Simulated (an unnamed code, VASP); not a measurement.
## Hf2ZrS6: VASP beside the unnamed code

```
Zr Hf S
1.0
     3.13090    1.80763    5.82624
    -3.13090    1.80763    5.82624
     0.00000   -3.61526    5.82624
Zr Hf S
1 2 6
Direct
  0.50000 0.50000 0.50000
  0.83333 0.83333 0.83333
  0.16667 0.16667 0.16667
  0.41693 0.08360 0.75027
  0.08360 0.75027 0.41693
  0.75027 0.41693 0.08360
  0.24973 0.58307 0.91640
  0.91640 0.24973 0.58307
  0.58307 0.91640 0.24973
```

Alike in both runs: task single point; functional PBE; k mesh 3 × 3 × 3; occupations gaussian, width 0.1 eV; no spin polarisation.

|  | VASP | unnamed code |
| --- | --- | --- |
| version | VASP 6.6.1 | unnamed code |
| potentials or method | VASP PAW PBE potentials, release 64 (Zr_sv, Hf_pv, S) | scalar-relativistic, plane waves, PAW |
| plane-wave cutoff (eV) | 520 | 420 |
| valence electrons in the cell | 68 | 100 |

|  | VASP | unnamed code | unnamed code less VASP |
| --- | --- | --- | --- |
| gap on the k mesh at the Fermi level (eV) | 1.10 | 1.08 | -0.017 |
| least direct gap on the mesh (eV) | 1.59 | 1.57 | -0.012 |
| pressure (GPa) | 2.6 | 3.0 | +0.39 |
| traceless stress, the component that is largest in VASP (GPa) | 0.00 | -0.05 | -0.055 |
| rms of the force components (eV/Å) | 0.098 | 0.090 | -0.0085 |

Atom by atom the forces differ by 0.026 eV/Å (rms over components). VASP's potentials hold 68 valence electrons a cell and the unnamed code's 100, so a difference there can come from the potentials and not from the codes.

Neither program's run includes spin-orbit coupling.

Run times:

- unnamed code: 4.5 s of wall time on 1 thread of an Arm Neoverse V2, started by `dft run input.yaml --threads 1 --pin off --max-ram 2560MiB --backend cpu --events-out ev --progress --plain --runs-dir out`.

Each run was timed once on a shared host, so it is rough. A time includes anything else that the run computed. The unnamed code was a development build.
